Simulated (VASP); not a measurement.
Wanted: the native input for a VASP 6.6.1 run.

| Item | Value |
| --- | --- |
| Task | single point |
| Functional | r2SCAN |
| Potentials or basis | VASP PAW PBE potentials, release 64 (Yb) |
| Cutoff | 520 eV |
| k mesh | 10 × 10 × 10 |
| Occupations | gaussian, width 0.03 eV |
| Spin | no spin polarisation |
| Dipole correction | no |
| Further INCAR settings | ALGO = Normal; EDIFF = 1e-06; NBANDS = 18 |

Crystal: Yb.

```
Yb
1.0
     0.00000    2.60966    2.60966
     2.60966    0.00000    2.60966
     2.60966    2.60966    0.00000
Yb
1
Direct
  0.00000 0.00000 0.00000
```

The input as run:

POSCAR

```
Yb
1.0
    0.0000000000      2.6096620394      2.6096620394
    2.6096620394      0.0000000000      2.6096620394
    2.6096620394      2.6096620394      0.0000000000
Yb
1
Direct
    0.0000000000      0.0000000000      0.0000000000
```

INCAR.step1

```
SYSTEM = Yb
PREC     = Accurate       ! precision mode
ENCUT    = 520            ! plane-wave cutoff, eV
ISMEAR   = 0              ! smearing method
SIGMA    = 0.03           ! smearing width, eV
LREAL    = .False.        ! projectors in reciprocal space
LASPH    = .True.         ! aspherical terms in the spheres
NELM     = 60             ! most SCF steps
NBANDS   = 18             ! bands
GGA      = PE             ! functional
ALGO     = Normal         ! electronic algorithm
EDIFF    = 1E-4           ! SCF threshold, eV
LWAVE    = .True.         ! write WAVECAR
LCHARG   = .False.        ! write CHGCAR
```

INCAR.step2

```
SYSTEM = Yb
PREC     = Accurate       ! precision mode
ENCUT    = 520            ! plane-wave cutoff, eV
EDIFF    = 1E-6           ! SCF threshold, eV
ISMEAR   = 0              ! smearing method
SIGMA    = 0.03           ! smearing width, eV
LREAL    = .False.        ! projectors in reciprocal space
LASPH    = .True.         ! aspherical terms in the spheres
NELM     = 60             ! most SCF steps
ALGO     = Normal         ! electronic algorithm
ISIF     = 2              ! what is computed and relaxed
LWAVE    = .False.        ! write WAVECAR
LCHARG   = .False.        ! write CHGCAR
METAGGA  = R2SCAN         ! meta-GGA
LMIXTAU  = .True.       
NBANDS   = 18             ! bands
ISTART   = 1
```

KPOINTS

```
Automatic mesh
0
Gamma
  10 10 10
  0 0 0
```

Potentials or basis: VASP PAW PBE potentials, release 64 (Yb).

Launch:

```sh
$ cat potpaw_PBE.64/Yb/POTCAR > POTCAR
$ cp INCAR.step1 INCAR
$ mpirun -np 1 vasp_std > vasp.out
$ cp INCAR.step2 INCAR
$ mpirun -np 1 vasp_std > vasp.out
```

Results of the run:

```
Pressure : -0.5 GPa
```

Caveat: the PAW data sets were made with another functional, which shifts forces and pressure a little.

It took 2.6 min on 1 thread of Intel(R) Xeon(R) 6975P-C (Granite Rapids) (shared host), peak memory 0.2 GiB.
